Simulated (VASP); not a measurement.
## Dy: electric field gradients with PBE

The system is Dy.

```xyz
1
Lattice="0.0000 2.5862 2.5862 2.5862 0.0000 2.5862 2.5862 2.5862 0.0000" Properties=species:S:1:pos:R:3 pbc="T T T"
Dy    0.0000    0.0000    0.0000
```

This isn't the form of Dy at room conditions, which is hcp.

```json
{"Program": "VASP 6.6.1", "Task": "electric field gradients", "Functional": "PBE", "Potentials or basis": "VASP PAW PBE potentials, release 64 (Dy)", "Cutoff": "520 eV", "k mesh": "12 × 12 × 12", "Occupations": "fermi-dirac, width 0.03 eV", "Spin": "collinear spin, ferromagnetic start", "Starting moments": "[5.0] μB", "Dipole correction": "no", "Further INCAR settings": "ALGO = Normal; EDIFF = 1e-08; NBANDS = 20"}
```

```
Pressure                                              : -1.3 GPa
Net moment                                            : 4.70 μB per cell
Site moments                                          : Dy +4.56 μB
Largest electric field gradient by atom               : zero within the noise of the run
Valence electrons inside the program's atomic spheres : Dy 17.73
```

Levels at points of the mesh, in eV from the Fermi level:
Spin up:
| k point | band 9 | band 10 | band 11 | band 12 | band 13 | band 14 | band 15 | band 16 |
| --- | --- | --- | --- | --- | --- | --- | --- | --- |
| (0.00, 0.00, 0.00) | -3.16 | -3.16 | -3.16 | -2.78 | 2.00 | 2.00 | 2.00 | 4.12 |
| (0.50, 0.00, 0.00) | -3.09 | -3.09 | -2.67 | -2.05 | 0.74 | 1.82 | 1.82 | 5.73 |
| (0.50, 0.50, 0.00) | -3.10 | -3.10 | -2.63 | -1.67 | -0.72 | 2.18 | 5.74 | 6.22 |
Spin down:
```csv
k point,band 3,band 4,band 5,band 6,band 7,band 8,band 9,band 10,band 11,band 12
"(0.00, 0.00, 0.00)",-21.22,-21.22,-4.69,-0.56,-0.06,-0.06,-0.06,0.92,0.93,0.93
"(0.50, 0.00, 0.00)",-21.30,-21.30,-1.73,-0.42,-0.16,0.06,0.06,0.75,0.75,0.93
"(0.50, 0.50, 0.00)",-21.44,-21.44,-1.44,-0.35,-0.32,-0.04,0.05,0.05,0.75,0.75
```

Run time: 3.8 min on 1 thread of Intel(R) Xeon(R) Platinum 8259CL CPU @ 2.50GHz (Skylake/Cascade Lake), on a shared host, peak memory 0.24 GiB.

Caveat: the magnetic or orbital state may not be the lowest; spin-orbit coupling is left out, which moves the levels of the heavy elements; semilocal functionals describe open f shells poorly, which spoils levels, moments and volumes. The state reached can hang on the start; a lower one may exist.
